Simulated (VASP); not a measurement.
**Ti6ZnO16 (a cell with a defect): single point with PBE**

The system is Ti6ZnO16 (a cell with a defect).

```
CELL_PARAMETERS angstrom
4.64354 4.64354 0.00000
-4.64354 4.64354 0.00000
0.00000 0.00000 5.92737
ATOMIC_POSITIONS crystal
Ti 0.04830 0.50680 0.00889
Ti 0.45697 0.01331 0.99307
Ti 0.00917 0.01427 0.25832
Ti 0.97185 0.50586 0.52275
Ti 0.49193 0.94352 0.51644
Ti 0.97040 0.99809 0.75633
O 0.21048 0.50737 0.25141
O 0.67849 0.05397 0.26317
O 0.01193 0.19316 0.00037
O 0.52081 0.75230 0.01733
O 0.98822 0.81547 0.01295
O 0.46146 0.28339 0.97458
O 0.28573 0.99405 0.27286
O 0.83453 0.49633 0.23406
O 0.18695 0.52524 0.73629
O 0.69151 0.00751 0.76038
O 0.99899 0.19620 0.50974
O 0.53572 0.69335 0.47887
O 0.96933 0.81477 0.49539
O 0.59553 0.21817 0.40711
O 0.28163 0.97787 0.73454
O 0.81531 0.49077 0.75935
Zn 0.54073 0.50036 0.16122
```

```json
{"Program": "VASP 6.6.1", "Task": "single point", "Functional": "PBE", "Potentials or basis": "VASP PAW PBE potentials, release 64 (Ti_sv, O, Zn)", "Cutoff": "520 eV", "k mesh": "1 × 1 × 1, shifted", "Occupations": "fermi-dirac, width 0.01 eV", "Spin": "no spin polarisation", "Dipole correction": "no", "Charge": "-4", "Further INCAR settings": "ALGO = Normal; EDIFF = 1e-06; NBANDS = 107; NELECT = 184.0"}
```

The largest force is 0.817 eV/Å.

Forces in eV/Å, atoms in the order of the input:
```
Ti  -0.054 -0.142  0.007
Ti  -0.016 -0.059  0.017
Ti  -0.014 -0.055  0.034
Ti   0.099  0.005  0.028
Ti  -0.124  0.075 -0.039
Ti   0.050  0.039 -0.013
O    0.052  0.029 -0.041
O    0.176 -0.012 -0.153
O   -0.075  0.093 -0.058
O    0.027  0.066 -0.090
O    0.031 -0.032  0.009
O    0.052  0.078 -0.086
O    0.066  0.047 -0.146
O    0.037  0.053  0.039
O    0.061  0.062 -0.057
O    0.014 -0.087 -0.120
O    0.008  0.045 -0.091
O    0.147 -0.180 -0.178
O    0.001  0.029  0.054
O   -0.263  0.109  0.084
O   -0.013  0.042 -0.052
O   -0.179 -0.078  0.048
Zn  -0.083 -0.128  0.803
```

Levels at points of the mesh, in eV from the Fermi level:
| k point | band 90 | band 91 | band 92 | band 93 | band 94 | band 95 |
| --- | --- | --- | --- | --- | --- | --- |
| (0.25, 0.25, 0.25) | -0.73 | -0.60 | -0.42 | 1.43 | 1.54 | 1.68 |

Wall time 4.8 min on 1 thread of Intel Xeon 8481C (shared host), peak memory 0.38 GiB.

Caveat: the cell carries a net charge on a neutralising background, which shifts energy and pressure; the cell is charged against a uniform background, so pressure and absolute levels hang on convention.
